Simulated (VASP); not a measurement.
Ni: single point with PBEsol

Ni:

```
Ni
1.0
     2.45093    0.00000    0.00000
    -1.22546    2.12256    0.00000
     0.00000    0.00000    4.01032
Ni
2
Cartesian
  0.0000 1.4150 1.0026
  1.2255 0.7075 3.0077
```

This isn't the form of Ni at room conditions, which is fcc.

```yaml
Program: VASP 6.6.1
Task: single point
Functional: PBEsol
Potentials_or_basis: VASP PAW PBE potentials, release 64 (Ni)
Cutoff: 600 eV
k_mesh: 12 × 12 × 4
Occupations: gaussian, width 0.1 eV
Spin: collinear spin, ferromagnetic start
Starting_moments: "[0.89, 0.89] μB"
```

The pressure is -0.3 GPa, the net moment is 1.39 μB per cell and the site moments are Ni +0.70 μB. The valence electrons inside the program's atomic spheres are Ni 9.39.

Levels at points of the mesh, in eV from the Fermi level:
Spin up:
```
           k point  band 7  band 8  band 9  band 10  band 11  band 12  band 13  band 14  band 15  band 16
(0.00, 0.00, 0.00)   -2.23   -1.81   -1.81    -0.80    -0.80    -0.50     5.85    22.89    25.05    25.05
(0.50, 0.00, 0.00)   -2.20   -0.68   -0.61    -0.55     1.13     3.09     9.50    10.11    12.65    13.72
(0.00, 0.00, 0.50)   -2.56   -2.56   -1.10    -1.10    -1.10    -1.10    14.71    14.71    23.63    23.63
(0.50, 0.00, 0.50)   -1.11   -1.11   -0.60    -0.60     1.38     1.38     7.00     7.00    18.61    18.61
```
Spin down:
```csv
k point,band 7,band 8,band 9,band 10,band 11,band 12,band 13,band 14
"(0.00, 0.00, 0.00)",-1.48,-1.07,-1.07,-0.51,-0.01,-0.01,6.31,22.80
"(0.50, 0.00, 0.00)",-1.48,0.15,0.19,0.28,1.66,3.52,9.67,10.27
"(0.00, 0.00, 0.50)",-1.84,-1.84,-0.32,-0.32,-0.32,-0.32,14.89,14.89
"(0.50, 0.00, 0.50)",-0.46,-0.46,0.23,0.23,1.59,1.59,7.38,7.38
```

Wall time 75 s on 1 thread of Intel Xeon 8481C (shared host), peak memory 0.17 GiB.

Caveat: the k points lie up to 0.39 Å⁻¹ apart; the PAW data sets were made with another functional, which shifts forces and pressure a little.
